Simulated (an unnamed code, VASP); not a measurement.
SnO: VASP beside the unnamed code

```
CELL_PARAMETERS angstrom
3.82015 0.00030 0.00000
-0.00031 3.82015 0.00000
0.00000 0.00000 22.22607
ATOMIC_POSITIONS crystal
Sn 0.99995 0.99995 0.20246
Sn 0.49995 0.49995 0.30878
Sn 0.66661 0.49995 0.48965
Sn 0.16661 0.99995 0.59597
O 0.99995 0.49995 0.25562
O 0.49995 0.99995 0.25562
O 0.66661 0.99994 0.54281
O 0.16661 0.49994 0.54281
```

Alike in both runs: task single point; functional PBE; dispersion D3(BJ); k mesh 7 × 7 × 1; occupations gaussian, width 0.05 eV; no spin polarisation.

|  | VASP | unnamed code |
| --- | --- | --- |
| version | VASP 6.6.1 | unnamed code |
| potentials or method | VASP PAW PBE potentials, release 64 (Sn_d, O) | scalar-relativistic, plane waves, PAW |
| plane-wave cutoff (eV) | 520 | 420 |
| valence electrons in the cell | 80 | 80 |

The unnamed code gave:

- gap on the k mesh at the Fermi level (eV): 2.27
- least direct gap on the mesh (eV): 2.51
- rms of the force components (eV/Å): 0.037

What did VASP give for the same quantities?

gap on the k mesh at the Fermi level (eV): 2.26; least direct gap on the mesh (eV): 2.50; rms of the force components (eV/Å): 0.029.

The unnamed code's warnings: structure snapped to symmetry.

Time and hardware:

|  | VASP | unnamed code |
| --- | --- | --- |
| wall time | not given | 27 s |
| run on | 1 core | 2 threads |
| processor | Intel Xeon Platinum 8488C (Sapphire Rapids) | Intel Xeon at 2.5 GHz (Skylake/Cascade Lake) |
| launch command | `mpirun -np 1 vasp_std > vasp.out` | `dft run input.yaml --threads 2 --pin off --max-ram 6144MiB --backend cpu --events-out ev --progress --plain --runs-dir out` |

Each time is that of a single run on a shared host, so it is rough. A run may also have computed things that aren't shown. The unnamed code was a development build. These times show the scale of the cost.
